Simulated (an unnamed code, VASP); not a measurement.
Ge: VASP beside the unnamed code

```xyz
12
Lattice="5.9300 0.0000 0.0000 0.0000 5.9300 0.0000 0.0000 0.0000 6.9800" Properties=species:S:1:pos:R:3 pbc="T T T"
Ge    0.5331    0.5331    0.0000
Ge    2.4319    3.4981    5.2350
Ge    5.3969    5.3969    3.4900
Ge    3.4981    2.4319    1.7450
Ge    1.0220    2.1889    1.8113
Ge    0.7761    3.9870    0.0663
Ge    4.9080    3.7411    5.3013
Ge    5.1539    1.9430    3.5563
Ge    3.9870    0.7761   -0.0663
Ge    3.7411    4.9080    1.6787
Ge    1.9430    5.1539    3.4237
Ge    2.1889    1.0220    5.1687
```

Alike in both runs: functional PBE; k mesh 8 × 8 × 7; occupations fermi-dirac, width 0.02 eV; no spin polarisation.

The unnamed code relaxed the structure, and its values are those at the end. VASP's run is a single point on that final structure, the one shown.

```csv
,VASP,unnamed code
version,VASP 6.6.1,unnamed code
potentials or method,"VASP PAW PBE potentials, release 64 (Ge_d)","plane-wave PAW, scalar-relativistic"
plane-wave cutoff (eV),520,420
valence electrons in the cell,168,168
```

The unnamed code gave:

```
pressure (GPa)                     : 3.0
rms of the force components (eV/Å) : 0.005
```

Q: Estimate VASP's values.

A: Pressure (GPa): 2.9; rms of the force components (eV/Å): 0.005.

The unnamed code's warnings: stress scf threshold loose.

Run times:

|  | VASP | unnamed code |
| --- | --- | --- |
| wall time | not given | 109 s |
| run on | 4 cores (one MPI rank each) | 4 threads |
| processor | Intel Xeon Platinum 8375C (Ice Lake) | Intel Xeon Platinum 8259CL (Skylake/Cascade Lake) |
| launch command | `mpirun -np 4 vasp_std > vasp.out` | `dft run input.yaml --threads 4 --pin off --max-ram 8192MiB --backend cpu --events-out ev --progress --plain --runs-dir out` |

Each run was timed once on a shared host, so it is rough. The unnamed code's time covers its whole relaxation, of 3 steps. The unnamed code was a development build.
